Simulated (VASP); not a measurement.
Wanted: the native input for a VASP 6.6.1 run.

```
Task                   : single point
Functional             : PBEsol
Potentials or basis    : VASP PAW PBE potentials, release 64 (Ni)
Cutoff                 : 520 eV
k mesh                 : 22 × 22 × 22
Occupations            : gaussian, width 0.1 eV
Spin                   : collinear spin, ferromagnetic start
Starting moments       : [0.6] μB
Dipole correction      : no
Further INCAR settings : ALGO = Fast; EDIFF = 1e-06; NBANDS = 15
```

The structure of Ni lies in POSCAR:

```
Ni
1.0
   -1.3200723754      1.3200723754      1.3200723754
    1.3200723754     -1.3200723754      1.3200723754
    1.3200723754      1.3200723754     -1.3200723754
Ni
1
Direct
    0.0000000000      0.0000000000      0.0000000000
```

This isn't the form of Ni at room conditions, which is fcc.

These files were run (other wordings do the same):

INCAR

```
SYSTEM = Ni
  PREC = Accurate
  ENCUT = 520
  EDIFF = 1E-6
  ISMEAR = 0
  SIGMA = 0.1
  LREAL = .FALSE.
  LASPH = .TRUE.
  NELM = 150
  ALGO = Fast
  ISIF = 2
  LWAVE = .FALSE.
  LCHARG = .FALSE.
  ISPIN = 2
  MAGMOM = 0.6
  LORBIT = 11
  LMAXMIX = 4
  GGA = PS
  NBANDS = 15
```

KPOINTS

```
regular mesh
0
G
  22 22 22
  0 0 0
```

Potentials or basis: VASP PAW PBE potentials, release 64 (Ni).

The run is started by

```console
$ cat potpaw_PBE.64/Ni/POTCAR > POTCAR
$ mpirun -np 1 vasp_std > vasp.out
```

Results of the run:

The pressure is 37.0 GPa and the net moment is 0.12 μB per cell. The site moments are Ni +0.12 μB and the valence electrons inside the program's atomic spheres are Ni 9.67.

Caveat: the cell stands under pressure; the PAW data sets were made with another functional, which shifts forces and pressure a little.

It took 63 s on 1 thread of Intel(R) Xeon(R) 6975P-C (Granite Rapids) (shared host), peak memory 0.18 GiB.
